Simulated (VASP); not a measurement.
# CSO in VASP: single point with LDA

Aim: the single point of CSO with LDA.

Program: VASP 6.6.1. These are calculated values, not measurements. Logs are shortened: lines on timing, memory, paths and dates and some standing lists are left out, and cuts for length are marked.

## Step 1: The cell of the first run

The cell holds an amorphous packing of atoms, 18 atoms: a = 7.358 Å, b = 7.358 Å, c = 7.358 Å, α = 90.00°, β = 90.00°, γ = 90.00°.

## Step 2: Single point, LDA

The input, INCAR:

```
PREC     = Accurate       # precision mode
ENCUT    = 520            # plane-wave cutoff, eV
EDIFF    = 1E-6           # SCF threshold, eV
ISMEAR   = -1             # smearing method
SIGMA    = 0.05           # smearing width, eV
LREAL    = False          # projectors in reciprocal space
LASPH    = True           # aspherical terms in the spheres
NELM     = 120            # most SCF steps
ALGO     = Normal         # electronic algorithm
ISIF     = 2              # what is computed and relaxed
LWAVE    = False          # write WAVECAR
LCHARG   = True           # write CHGCAR
GGA      = CA             # functional
LELF     = True           # ELF
LVHAR    = True         
NBANDS   = 63             # bands
GGA_COMPAT= False
```

The input, KPOINTS:

```
regular mesh
0
Gamma
  1 1 1
```

The input, POSCAR:

```
CSO
1.0
    7.3582260000      0.0000000000      0.0000000000
    0.0000000000      7.3582260000      0.0000000000
    0.0000000000      0.0000000000      7.3582260000
O C S
6 6 6
Direct
    0.6991284471      0.5559709257      0.1937938622
    0.2249588965      0.5042111742      0.2330948992
    0.5388140971      0.1742547175     -0.1757752544
    0.0149601835      0.6552556461      0.5984432256
    0.8586627547      0.2760976727      0.5880603384
    0.6756415213      0.8944673019      0.5069059706
    0.6764366794      0.6111786473      0.0475877414
    0.3074346584      0.4665541794      0.3625081940
    0.4879849931      0.1348827466     -0.0315895361
    0.1171132441      0.7724335215      0.6241681384
    0.9169983587      0.2885655025      0.7339691049
    0.7842089412      0.9214009268      0.3957566185
    0.6469734850      0.6872140076     -0.1477421634
    0.4203063411      0.4161152632      0.5340204469
    0.4201418113      0.0818181163      0.1609154015
    0.2523675562      0.9311419824      0.6569563878
    0.9961576907      0.3078864906      0.9293510063
    0.9272969405      0.9566272776      0.2445950180
```

Potentials or basis: VASP PAW LDA potentials, release 64 (O, C, S).

Launch:

```sh
$ cat potpaw_LDA.64/O/POTCAR potpaw_LDA.64/C/POTCAR potpaw_LDA.64/S/POTCAR > POTCAR
$ mpirun -np 1 vasp_gam > vasp.out
```

OUTCAR:

```text
PREC = Accurate
   ENCUT = 520
   EDIFF = 1E-6
   ISMEAR = -1
   LREAL = False
   LASPH = True
   NELM = 120
   ISIF = 2
   GGA = CA

 ion  position               nearest neighbor table
   1  0.699  0.556  0.194-   7 1.16
   2  0.225  0.504  0.233-   8 1.16
   3  0.539  0.174  0.824-   9 1.16
   4  0.015  0.655  0.598-  10 1.16
   5  0.859  0.276  0.588-  11 1.16
   6  0.676  0.894  0.507-  12 1.16
   7  0.676  0.611  0.048-   1 1.16  13 1.56
   8  0.307  0.467  0.363-   2 1.16  14 1.56
   9  0.488  0.135  0.968-   3 1.16  15 1.55
  10  0.117  0.772  0.624-   4 1.16  16 1.55
  11  0.917  0.289  0.734-   5 1.16  17 1.56
  12  0.784  0.921  0.396-   6 1.16  18 1.55
  13  0.647  0.687  0.852-   7 1.56
  14  0.420  0.416  0.534-   8 1.56
  15  0.420  0.082  0.161-   9 1.55
  16  0.252  0.931  0.657-  10 1.55
  17  0.996  0.308  0.929-  11 1.56
  18  0.927  0.957  0.245-  12 1.55

  LATTYP: Found a simple cubic cell.
 ALAT       =     7.3582260000

  Lattice vectors:

 A1 = (   7.3582260000,   0.0000000000,   0.0000000000)
 A2 = (   0.0000000000,   7.3582260000,   0.0000000000)
 A3 = (   0.0000000000,   0.0000000000,   7.3582260000)

Analysis of symmetry for initial positions (statically):
=====================================================================
 Subroutine PRICEL returns:
 Original cell was already a primitive cell.

 Routine SETGRP: Setting up the symmetry group for a
 simple cubic supercell.

 Subroutine GETGRP returns: Found  1 space group operations
 (whereof  1 operations were pure point group operations)
 out of a pool of 48 trial point group operations.

The static configuration has the point symmetry C_1 .

Analysis of symmetry for dynamics (positions and initial velocities):
=====================================================================
 Subroutine PRICEL returns:
 Original cell was already a primitive cell.

 Routine SETGRP: Setting up the symmetry group for a
 simple cubic supercell.

 Subroutine GETGRP returns: Found  1 space group operations
 (whereof  1 operations were pure point group operations)
 out of a pool of 48 trial point group operations.

The dynamic configuration has the point symmetry C_1 .

 Subroutine INISYM returns: Found  1 space group operations
 (whereof  1 operations are pure point group operations),
 and found     1 'primitive' translations

----------------------------------------------------------------------------------------

                                     Primitive cell

  volume of cell :     398.4000

  direct lattice vectors                    reciprocal lattice vectors
     7.358226000  0.000000000  0.000000000     0.135902322  0.000000000  0.000000000
     0.000000000  7.358226000  0.000000000     0.000000000  0.135902322  0.000000000
     0.000000000  0.000000000  7.358226000     0.000000000  0.000000000  0.135902322

  length of vectors
     7.358226000  7.358226000  7.358226000     0.135902322  0.135902322  0.135902322

  position of ions in fractional coordinates (direct lattice)
     0.699128447  0.555970926  0.193793862
     0.224958896  0.504211174  0.233094899
     0.538814097  0.174254717  0.824224746
     0.014960184  0.655255646  0.598443226
     0.858662755  0.276097673  0.588060338
     0.675641521  0.894467302  0.506905971
[... 10 lines left out ...]
     0.996157691  0.307886491  0.929351006
     0.927296940  0.956627278  0.244595018

  ion indices of the primitive-cell ions
   primitive index   ion index
                 1           1
                 2           2
                 3           3
                 4           4
                 5           5
                 6           6
[... 10 lines left out ...]
                17          17
                18          18

----------------------------------------------------------------------------------------

 KPOINTS: regular mesh

Automatic generation of k-mesh.
 Grid dimensions read from file:
 generate k-points for:    1    1    1

 Generating k-lattice:

  Cartesian coordinates                     Fractional coordinates (reciprocal lattice)
     0.135902322  0.000000000  0.000000000     1.000000000  0.000000000  0.000000000
     0.000000000  0.135902322  0.000000000     0.000000000  1.000000000  0.000000000
     0.000000000  0.000000000  0.135902322     0.000000000  0.000000000  1.000000000

  Length of vectors
     0.135902322  0.135902322  0.135902322

  Shift w.r.t. Gamma in fractional coordinates (k-lattice)
     0.000000000  0.000000000  0.000000000

 Subroutine IBZKPT returns following result:
 ===========================================

 Found      1 irreducible k-points:

 Following reciprocal coordinates:
            Coordinates               Weight
  0.000000  0.000000  0.000000      1.000000
   k-points           NKPTS =      1   k-points in BZ     NKDIM =      1   number of bands    NBANDS=     63
   number of dos      NEDOS =    301   number of ions     NIONS =     18
   total plane-waves  NPLWV = 175616
   dimension x,y,z NGX =    56 NGY =   56 NGZ =   56
   dimension x,y,z NGXF=   112 NGYF=  112 NGZF=  112
   ions per type =               6   6   6
   NGX,Y,Z   is equivalent  to a cutoff of  12.65, 12.65, 12.65 a.u.
   NGXF,Y,Z  is equivalent  to a cutoff of  25.30, 25.30, 25.30 a.u.
 SYSTEM =  unknown system
   PREC   = accura    normal or accurate (medium, high low for compatibility)
   ISTART =      0    job   : 0-new  1-cont  2-samecut
   ICHARG =      2    charge: 1-file 2-atom 10-const
   ISPIN  =      1    spin polarized calculation?
   LNONCOLLINEAR =      F non collinear calculations
   LSORBIT =      F    spin-orbit coupling
   LASPH  =      T    aspherical Exc in radial PAW
   ENCUT  =  520.0 eV  38.22 Ry    6.18 a.u.  13.68 13.68 13.68*2*pi/ulx,y,z
   NELM   =    120;   NELMIN=  2; NELMDL= -5     # of ELM steps
   EDIFF  = 0.1E-05   stopping-criterion for ELM
   LREAL  =      F    real-space projection
   EDIFFG = 0.1E-04   stopping-criterion for IOM
   NSW    =      0    number of steps for IOM
   IBRION =     -1    ionic relax: 0-MD 1-quasi-New 2-CG
   NFREE  =      0    steps in history (QN), initial steepest desc. (CG)
   ISIF   =      2    stress and relaxation
   ISYM   =      2    0-nonsym 1-usesym 2-fastsym
   POTIM  = 0.5000    time-step for ionic-motion
   TEBEG  =    0.0;   TEEND  =   0.0 temperature during run
   PSTRESS=    0.0 pullay stress
   NELECT =      96.0000    total number of electrons
   NUPDOWN=      -1.0000    fix difference up-down
   EMIN   =  10.00;   EMAX   =-10.00  energy-range for DOS
   EFERMI =   0.00;   METHOD = LEGACY
   ISMEAR =    -1;   SIGMA  =   0.05  broadening in eV -4-tet -1-fermi 0-gaus
   EFERMI_NEDOS =   21; number of points for ismear=-14 and -15
   IALGO  =     38    algorithm
   IMIX   =      4    mixing-type and parameters
     AMIX     =   0.40;   BMIX     =  1.00
     AMIX_MAG =   1.60;   BMIX_MAG =  1.00
  volume/ion in A,a.u.               =      22.13       149.36
  Fermi-wavevector in a.u.,A,eV,Ry     =   1.018729  1.925119 14.120253  1.037809
  Thomas-Fermi vector in A             =   2.152203
   LORBIT       =      0    0 simple, 1 ext, 2 COOP (PROOUT), +10 PAW based schemes
   GGA     = CA    functional components
   LHFCALC =     F    Hartree Fock is set to
   AEXX    =    0.0000 exact exchange contribution
   IVDW    =     0    specifies the selected vdW correction
   LEPSILON=     F    determine dielectric tensor
   LRPA    =     F    only Hartree local field effects (RPA)
 non-spin polarized calculation
  energy-cutoff  :      520.00
  volume of cell :      398.40
 maximum number of plane-waves:      5414
 NGX is ok and might be reduce to    54
   NGX = 27   NGY = 27   NGZ = 27

 number of electron      96.0000002 magnetization

 Free energy of the ion-electron system (eV)
  ---------------------------------------------------
  ext. energy  EPLUGINS =         0.00000000
  ---------------------------------------------------
  free energy    TOTEN  =      -128.48452106 eV

  energy without entropy =     -128.48452106  energy(sigma->0) =     -128.48452106

 E-fermi :  -0.5912     XC(G=0):  -7.7558

 val. band max:       -1.8331580279   @ k =   0.0000   0.0000   0.0000
 cond. band min:       2.6305623842   @ k =   0.0000   0.0000   0.0000
 fundamental gap:      4.4637204122
 Fermi energy:        -0.5911719959

 k-point     1 :       0.0000    0.0000    0.0000
  band No.  band energies     occupation
      1     -23.5902      2.00000
      2     -23.4660      2.00000
      3     -23.3542      2.00000
      4     -23.2791      2.00000
      5     -23.2434      2.00000
      6     -23.2107      2.00000
[... 52 lines left out ...]
     59       3.4845      0.00000
     60       3.5627      0.00000
 [bands above 60 left out]

------------------------ aborting loop because EDIFF is reached ----------------------------------------

  FORCE on cell =-STRESS in cart. coord.  units (eV):
  Direction    XX          YY          ZZ          XY          YZ          ZX
  --------------------------------------------------------------------------------------
  -------------------------------------------------------------------------------------
  Total        0.1598345     -0.1256916      0.6061592      0.3652169     -0.4840349      0.1243993
  in kB        0.6427790     -0.5054723      2.4376869      1.4687304     -1.9465606      0.5002755
  external PRESSURE =       0.8583312 kB  Pullay stress =       0.0000000 kB

 VOLUME and BASIS-vectors are now :
 -----------------------------------------------------------------------------
  energy-cutoff  :      520.00
  volume of cell :      398.40
      direct lattice vectors                 reciprocal lattice vectors
     7.358226000  0.000000000  0.000000000     0.135902322  0.000000000  0.000000000
     0.000000000  7.358226000  0.000000000     0.000000000  0.135902322  0.000000000
     0.000000000  0.000000000  7.358226000     0.000000000  0.000000000  0.135902322

 POSITION                                       TOTAL-FORCE (eV/Angst)
 -----------------------------------------------------------------------------------
      5.14435      4.09096      1.42598         0.061774     -0.275807      0.669571
      1.65530      3.71010      1.71516        -0.396089      0.194876     -0.636263
      3.96472      1.28221      6.06483         0.279430      0.176510     -0.742089
      0.11008      4.82152      4.40348        -0.611572     -0.700332     -0.173187
      6.31823      2.03159      4.32708        -0.261924     -0.108747     -0.698397
      4.97152      6.58169      3.72993        -0.563424     -0.137196      0.591077
[... 10 lines left out ...]
      7.32995      2.26550      6.83837        -0.100750     -0.019707     -0.292395
      6.82326      7.03908      1.79979        -0.199731     -0.062873      0.251914
 -----------------------------------------------------------------------------------
    total drift:                                0.000747      0.001266      0.001794

  FREE ENERGIE OF THE ION-ELECTRON SYSTEM (eV)
  ---------------------------------------------------
  free  energy   TOTEN  =      -128.4845210581 eV

  energy  without entropy=     -128.4845210581  energy(sigma->0) =     -128.48452106
```

Run time: 20 s. Hardware: 1 thread of Intel Xeon 6975P-C (Granite Rapids), shared host; peak memory 0.31 GiB.

What came out:

* Free energy: -128.4845 eV
* Pressure: 0.1 GPa
* Largest force: 1.209 eV/Å
* Band gap on the k mesh: 4.46 eV

Forces in eV/Å, atoms in the order of the input:
```
O    0.062 -0.276  0.670
O   -0.396  0.195 -0.636
O    0.279  0.177 -0.742
O   -0.612 -0.700 -0.173
O   -0.262 -0.109 -0.698
O   -0.563 -0.137  0.591
C   -0.152  0.417 -1.024
C    0.633 -0.257  0.927
C   -0.350 -0.288  1.102
C    0.771  0.903  0.229
C    0.403  0.121  0.999
C    0.756  0.183 -0.887
S    0.071 -0.148  0.362
S   -0.266  0.121 -0.355
S    0.096  0.064 -0.279
S   -0.170 -0.183 -0.044
S   -0.101 -0.020 -0.292
S   -0.200 -0.063  0.252
```

Stress tensor (GPa, compression positive):
```
 0.06  0.15  0.05
 0.15 -0.05 -0.19
 0.05 -0.19  0.24
```

Caveat: the k points lie up to 0.85 Å⁻¹ apart.
